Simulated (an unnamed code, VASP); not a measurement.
## One calculation of SiC3, two programs

```
CELL_PARAMETERS angstrom
2.80835 1.62489 3.32033
-2.82272 1.62604 3.33210
-0.00620 -3.25161 3.32646
ATOMIC_POSITIONS crystal
Si 0.62354 0.62373 0.62359
Si 0.37643 0.37625 0.37640
C 0.70921 0.14611 0.14654
C 0.85391 0.29102 0.85446
C 0.14610 0.70897 0.14555
C 0.29081 0.85391 0.85345
C 0.14578 0.14609 0.70901
C 0.85422 0.85391 0.29099
```

Change from the starting cell: cell x1, atoms moved at random (sigma 0.05 Å) and cell strained at random (1.5 %), then relaxed without symmetry.

Alike in both runs: functional PBE; k mesh 3 × 3 × 3; occupations gaussian, width 0.1 eV; no spin polarisation.

The unnamed code relaxed the structure, and its values are those at the end. VASP's run is a single point on that final structure, the one shown.

|  | VASP | unnamed code |
| --- | --- | --- |
| version | VASP 6.6.1 | unnamed code |
| potentials or method | VASP PAW PBE potentials, release 64 (Si, C) | scalar-relativistic, plane waves, PAW |
| plane-wave cutoff (eV) | 520 | 420 |
| valence electrons in the cell | 32 | 32 |

|  | VASP | unnamed code | unnamed code less VASP |
| --- | --- | --- | --- |
| gap on the k mesh at the Fermi level (eV) | 1.48 | 1.48 | -0.001 |
| least direct gap on the mesh (eV) | 2.12 | 2.12 | +0.004 |
| pressure (GPa) | 0.0 | -0.1 | -0.16 |
| rms of the force components (eV/Å) | 0.030 | 0.007 | -0.0229 |

The k mesh is coarse, so the values compare programs but aren't converged.

Cost of the runs:

|  | unnamed code | VASP |
| --- | --- | --- |
| wall time | 17 s | not given |
| run on | 1 thread | 1 core |
| processor | Arm Neoverse V2 | Intel Xeon 6975P-C (Granite Rapids) |
| launch command | `dft run input.yaml --threads 1 --pin off --max-ram 2560MiB --backend cpu --events-out ev --progress --plain --runs-dir out` | `mpirun -np 1 vasp_std > vasp.out` |

Each time is that of a single run on a shared host, so it is rough. The unnamed code's time covers its whole relaxation, of 5 steps. The unnamed code was a development build.
